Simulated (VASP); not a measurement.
# Cs2As (Fm-3m) in VASP: a series of runs, part 2 of 2

VASP 6.6.1.

### Step 3. Single point, PBEsol

INCAR reads:

```
PREC     = Accurate       # precision mode
ENCUT    = 500            # plane-wave cutoff, eV
EDIFF    = 1E-6           # SCF threshold, eV
ISMEAR   = -1             # smearing method
SIGMA    = 0.0902         # smearing width, eV
LREAL    = False          # projectors in reciprocal space
LASPH    = True           # aspherical terms in the spheres
NELM     = 120            # most SCF steps
ALGO     = Normal         # electronic algorithm
ISIF     = 2              # what is computed and relaxed
LWAVE    = False          # write WAVECAR
LCHARG   = False          # write CHGCAR
GGA      = PS             # functional
NBANDS   = 18             # bands
GGA_COMPAT= False
```

KPOINTS reads:

```
regular mesh
0
Gamma
  4 4 4
```

POSCAR reads:

```
Cs2As
1.0
    0.0000000000      4.2116234341      4.2116234341
    4.2116234341      0.0000000000      4.2116234341
    4.2116234341      4.2116234341      0.0000000000
Cs As
2 1
Direct
    0.2500000000      0.2500000000      0.2500000000
    0.7500000000      0.7500000000      0.7500000000
    0.0000000000      0.0000000000      0.0000000000
```

Potentials or basis: VASP PAW PBE potentials, release 64 (Cs_sv, As).

On the command line:

```console
$ cat potpaw_PBE.64/Cs_sv/POTCAR potpaw_PBE.64/As/POTCAR > POTCAR
$ mpirun -np 1 vasp_std > vasp.out
```

OUTCAR:

```text
PREC = Accurate
   ENCUT = 500
   EDIFF = 1E-6
   ISMEAR = -1
   LREAL = False
   LASPH = True
   NELM = 120
   ISIF = 2
   GGA = PS

 ion  position               nearest neighbor table
   1  0.250  0.250  0.250-
   2  0.750  0.750  0.750-
   3  0.000  0.000  0.000-

  LATTYP: Found a face centered cubic cell.
 ALAT       =     8.4232468682

  Lattice vectors:

 A1 = (   0.0000000000,   4.2116234341,   4.2116234341)
 A2 = (   4.2116234341,   0.0000000000,   4.2116234341)
 A3 = (   4.2116234341,   4.2116234341,   0.0000000000)

Analysis of symmetry for initial positions (statically):
=====================================================================
 Subroutine PRICEL returns:
 Original cell was already a primitive cell.

 Routine SETGRP: Setting up the symmetry group for a
 face centered cubic supercell.

 Subroutine GETGRP returns: Found 48 space group operations
 (whereof 48 operations were pure point group operations)
 out of a pool of 48 trial point group operations.

The static configuration has the point symmetry O_h .

[... 141 lines left out ...]
  free energy    TOTEN  =        -7.53542853 eV

  energy without entropy =       -7.38408049  energy(sigma->0) =       -7.45975451

 E-fermi :   0.9553     XC(G=0):  -7.4734

 val. band max:        0.9369879720   @ k =   0.5000   0.2500   0.0000
 cond. band min:       1.0702417325   @ k =  -0.2500   0.5000   0.2500
 fundamental gap:      0.1332537605
 Fermi energy:         0.9553186514

 k-point     1 :       0.0000    0.0000    0.0000
  band No.  band energies     occupation
      1     -20.9548      2.00000
      2     -20.7839      2.00000
      3      -7.9765      2.00000
      4      -7.9765      2.00000
      5      -7.9765      2.00000
      6      -7.6945      2.00000
[... 145 lines left out ...]
      5      -7.7744      2.00000
      6      -7.7744      2.00000
[... 10 lines left out ...]
     17       5.8119      0.00000
     18       5.8119      0.00000

------------------------ aborting loop because EDIFF is reached ----------------------------------------

  FORCE on cell =-STRESS in cart. coord.  units (eV):
  Direction    XX          YY          ZZ          XY          YZ          ZX
  --------------------------------------------------------------------------------------
  -------------------------------------------------------------------------------------
  Total        0.0627172      0.0627172      0.0627172      0.0000000      0.0000000     -0.0000000
  in kB        0.6725406      0.6725406      0.6725406      0.0000000      0.0000000     -0.0000000
  external PRESSURE =       0.6725406 kB  Pullay stress =       0.0000000 kB

 VOLUME and BASIS-vectors are now :
 -----------------------------------------------------------------------------
  energy-cutoff  :      500.00
  volume of cell :      149.41
      direct lattice vectors                 reciprocal lattice vectors
     0.000000000  4.211623434  4.211623434    -0.118719066  0.118719066  0.118719066
     4.211623434  0.000000000  4.211623434     0.118719066 -0.118719066  0.118719066
     4.211623434  4.211623434  0.000000000     0.118719066  0.118719066 -0.118719066

 POSITION                                       TOTAL-FORCE (eV/Angst)
 -----------------------------------------------------------------------------------
      2.10581      2.10581      2.10581         0.000000      0.000000      0.000000
      6.31744      6.31744      6.31744        -0.000000     -0.000000     -0.000000
      0.00000      0.00000      0.00000        -0.000000     -0.000000      0.000000
 -----------------------------------------------------------------------------------
    total drift:                               -0.000000     -0.000000     -0.000000

  FREE ENERGIE OF THE ION-ELECTRON SYSTEM (eV)
  ---------------------------------------------------
  free  energy   TOTEN  =        -7.5354285300 eV

  energy  without entropy=       -7.3840804880  energy(sigma->0) =       -7.45975451
```

OSZICAR:

```text
N       E                     dE             d eps       ncg     rms          rms(c)
DAV:   1     0.144445562154E+03    0.14445E+03   -0.85667E+03   288   0.975E+02
DAV:   2     0.598969859448E+01   -0.13846E+03   -0.13608E+03   372   0.173E+02
DAV:   3    -0.826086968801E+01   -0.14251E+02   -0.14159E+02   312   0.619E+01
DAV:   4    -0.844737032662E+01   -0.18650E+00   -0.18641E+00   412   0.857E+00
DAV:   5    -0.844857144222E+01   -0.12011E-02   -0.12010E-02   346   0.655E-01    0.270E+00
DAV:   6    -0.762639863200E+01    0.82217E+00   -0.18333E+00   310   0.397E+00    0.115E+00
DAV:   7    -0.752714163137E+01    0.99257E-01   -0.79192E-01   320   0.277E+00    0.670E-01
DAV:   8    -0.754106563057E+01   -0.13924E-01   -0.13568E-01   314   0.132E+00    0.311E-01
DAV:   9    -0.753432899636E+01    0.67366E-02   -0.62349E-02   314   0.835E-01    0.827E-02
DAV:  10    -0.753595073290E+01   -0.16217E-02   -0.88184E-03   310   0.300E-01    0.104E-01
DAV:  11    -0.753535699074E+01    0.59374E-03   -0.86003E-03   310   0.289E-01    0.257E-02
DAV:  12    -0.753542374683E+01   -0.66756E-04   -0.79606E-04   324   0.116E-01    0.216E-02
DAV:  13    -0.753542901041E+01   -0.52636E-05   -0.43024E-05   348   0.286E-02    0.633E-03
DAV:  14    -0.753542852998E+01    0.48043E-06   -0.24978E-06   302   0.552E-03
   1 F= -.75354285E+01 E0= -.74597545E+01  d E =-.151348E+00
```

It took 38 s on 1 thread of Intel Xeon 8481C, shared host; peak memory 0.31 GiB.

Results:

```
Free energy            : -7.5354 eV
Pressure               : 0.1 GPa
Band gap on the k mesh : zero (an odd number of electrons rules out a gap without spin polarisation)
```

Caveat: the PAW data sets were made with another functional, which shifts forces and pressure a little; spin-orbit coupling is left out, which moves the levels of the heavy elements.

The gap in the log of VASP goes by the Fermi energy; the results here count the filled bands.